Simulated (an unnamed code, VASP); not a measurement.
## CdSe in VASP and in the unnamed code

```xyz
20
Lattice="4.3842 0.0000 0.0000 0.0000 7.1511 0.0000 0.0000 0.0000 30.4531" Properties=species:S:1:pos:R:3 pbc="T T T"
Cd    2.1921   -0.3857    7.6188
Cd    4.3842    3.7122    8.1627
Cd    4.3842    0.0403   10.8463
Cd    2.1921    3.6361   12.0369
Cd    2.1921    0.0384   14.6128
Cd    4.3842    3.6140   15.8402
Cd    4.3842    0.0605   18.4162
Cd    2.1921    3.6159   19.6068
Cd    2.1921    0.1366   22.2904
Cd    4.3842    3.1898   22.8343
Se    2.1921    4.3440    6.7997
Se    4.3842    0.9359    8.2981
Se    4.3842    4.5019   10.7554
Se    2.1921    0.9467   12.0904
Se    2.1921    4.5059   14.5756
Se    4.3842    0.9304   15.8775
Se    4.3842    4.5222   18.3627
Se    2.1921    0.9263   19.6977
Se    2.1921    4.5114   22.1550
Se    4.3842    0.7685   23.6534
```

Alike in both runs: functional PBE; k mesh 4 × 3 × 1; occupations gaussian, width 0.03 eV; no spin polarisation.

The unnamed code relaxed the structure, and its values are those at the end. VASP's run is a single point on that final structure, the one shown.

|  | VASP | unnamed code |
| --- | --- | --- |
| version | VASP 6.6.1 | unnamed code |
| potentials or method | VASP PAW PBE potentials, release 64 (Cd, Se), cutoff 400 eV | scalar-relativistic, plane waves, PAW |
| valence electrons in the cell | 180 | 360 |

```csv
,VASP,unnamed code,unnamed code less VASP
gap on the k mesh at the Fermi level (eV),0.92,0.92,+0.001
least direct gap on the mesh (eV),0.92,0.92,+0.001
rms of the force components (eV/Å),0.017,0.015,-0.0026
```

The functional is the same, so the differences come from potentials, cutoffs and numerics. VASP's potentials hold 180 valence electrons a cell and the unnamed code's 360, so a difference there can come from the potentials and not from the codes.

How long it took:

|  | VASP | unnamed code |
| --- | --- | --- |
| wall time | not given | 145 s |
| run on | 1 core | 4 threads |
| processor | Intel Xeon 8259CL | Intel Xeon Platinum 8375C (Ice Lake) |
| launch command | `mpirun -np 1 vasp_std > vasp.out` | `dft run input.yaml --threads 4 --pin off --max-ram 12288MiB --backend cpu --events-out ev --progress --plain --runs-dir out` |

Each time is that of a single run on a host shared with other jobs, which can slow it. The unnamed code's time covers its whole relaxation, of 5 steps. The unnamed code was a development build.
